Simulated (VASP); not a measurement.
Wanted: the native input for a VASP 6.6.1 run.

| Property | Result |
| --- | --- |
| Task | single point |
| Functional | PBE |
| Potentials or basis | VASP PAW PBE potentials, release 64 (K_sv, Sb, Sc_sv) |
| Cutoff | 500 eV |
| k mesh | 4 × 4 × 4 |
| Occupations | methfessel-paxton, width 0.0135 eV |
| Spin | no spin polarisation |
| Dipole correction | no |
| Further INCAR settings | ALGO = Normal; EDIFF = 1e-06; NBANDS = 26 |

The structure of KScSb3 lies in POSCAR:

```
KScSb3
1.0
    4.9265420000      0.0000000000      0.0000000000
    0.0000000000      4.9265420000      0.0000000000
    0.0000000000      0.0000000000      4.9265420000
K Sb Sc
1 3 1
Direct
    0.5000000000      0.5000000000      0.5000000000
    0.5000000000      0.0000000000      0.0000000000
    0.0000000000      0.5000000000      0.0000000000
    0.0000000000      0.0000000000      0.5000000000
    0.0000000000      0.0000000000      0.0000000000
```

These files were run (other wordings do the same):

INCAR

```
SYSTEM = KScSb3
PREC = Accurate
ENCUT = 500
EDIFF = 1E-6
ISMEAR = 1
SIGMA = 0.0135
LREAL = .False.
LASPH = .True.
NELM = 120
ALGO = Normal
ISIF = 2
LWAVE = .False.
LCHARG = .False.
GGA = PE
NBANDS = 26
GGA_COMPAT = .False.
```

KPOINTS

```
regular mesh
0
Gamma
  4 4 4
  0 0 0
```

Potentials or basis: VASP PAW PBE potentials, release 64 (K_sv, Sb, Sc_sv).

Command:

```console
$ cat potpaw_PBE.64/K_sv/POTCAR potpaw_PBE.64/Sb/POTCAR potpaw_PBE.64/Sc_sv/POTCAR > POTCAR
$ mpirun -np 1 vasp_std > vasp.out
```

It gave:

The pressure is 25.7 GPa and the band gap on the k mesh is zero (an odd number of electrons rules out a gap without spin polarisation).

Caveat: the cell stands under pressure; spin-orbit coupling is left out, which moves the levels of the heavy elements; an odd number of electrons without spin polarisation forces a metal; a magnetic or distorted state may lie lower.

Wall time 30 s on 1 thread of Intel(R) Xeon(R) Processor (Emerald Rapids), with other jobs on the host, peak memory 0.21 GiB.
